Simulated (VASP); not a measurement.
Write the native input for VASP 6.6.1 that does the following.

```
Task                   : relaxation of cell and atoms
Functional             : PBE
Potentials or basis    : VASP PAW PBE potentials, release 64 (Be, Se)
Cutoff                 : 600 eV
k mesh                 : 18 × 18 × 18
Occupations            : gaussian, width 0.1 eV
Spin                   : no spin polarisation
Dipole correction      : no
Further INCAR settings : ALGO = Normal; EDIFF = 1e-06; IBRION = 2; EDIFFG = -0.01; NSW = 80; ISIF = 3
```

The structure of BeSe2 lies in POSCAR:

```
BeSe2
1.0
   -1.6091365650      1.6091365650      5.4547252153
    1.6091365650     -1.6091365650      5.4547252153
    1.6091365650      1.6091365650     -5.4547252153
Be Se
1 2
Direct
    0.0000000000      0.0000000000      0.0000000000
    0.3830785187      0.3830785187      0.0000000000
    0.6169214813      0.6169214813      0.0000000000
```

The input as run:

INCAR

```
SYSTEM = BeSe2
PREC     = Accurate       ! precision mode
ENCUT    = 600            ! plane-wave cutoff, eV
EDIFF    = 1E-6           ! SCF threshold, eV
ISMEAR   = 0              ! smearing method
SIGMA    = 0.1            ! smearing width, eV
LREAL    = .FALSE.        ! projectors in reciprocal space
LASPH    = .TRUE.         ! aspherical terms in the spheres
NELM     = 100            ! most SCF steps
ALGO     = Normal         ! electronic algorithm
ISIF     = 3              ! what is computed and relaxed
LWAVE    = .FALSE.        ! write WAVECAR
LCHARG   = .FALSE.        ! write CHGCAR
GGA      = PE             ! functional
IBRION   = 2              ! ionic algorithm
NSW      = 80             ! ionic steps
EDIFFG   = -0.01          ! ionic threshold
```

KPOINTS

```
regular mesh
0
G
  18 18 18
  0 0 0
```

Potentials or basis: VASP PAW PBE potentials, release 64 (Be, Se).

Command:

```bash
$ cat potpaw_PBE.64/Be/POTCAR potpaw_PBE.64/Se/POTCAR > POTCAR
$ mpirun -np 1 vasp_std > vasp.out
```

It gave:

```json
{
  "Relaxed volume": "18.79 Å³/atom",
  "Relaxed cell": "a = 5.917 Å, b = 5.917 Å, c = 5.917 Å, α = 148.51°, β = 148.51°, γ = 45.13°",
  "Space group after relaxing (to 0.1 Å)": "I4/mmm (No. 139)",
  "Energy gained by relaxing": "0.1 meV/atom",
  "Ionic steps": "5",
  "Pressure after relaxing": "0.0 GPa",
  "Largest force after relaxing": "0.009 eV/Å",
  "Band gap on the k mesh": "zero (bands 7 and 8 overlap by 2.10 eV)"
}
```

It took 27 min on 1 thread of Intel(R) Xeon(R) Platinum 8259CL CPU @ 2.50GHz (Skylake/Cascade Lake), on a shared host, peak memory 0.63 GiB.
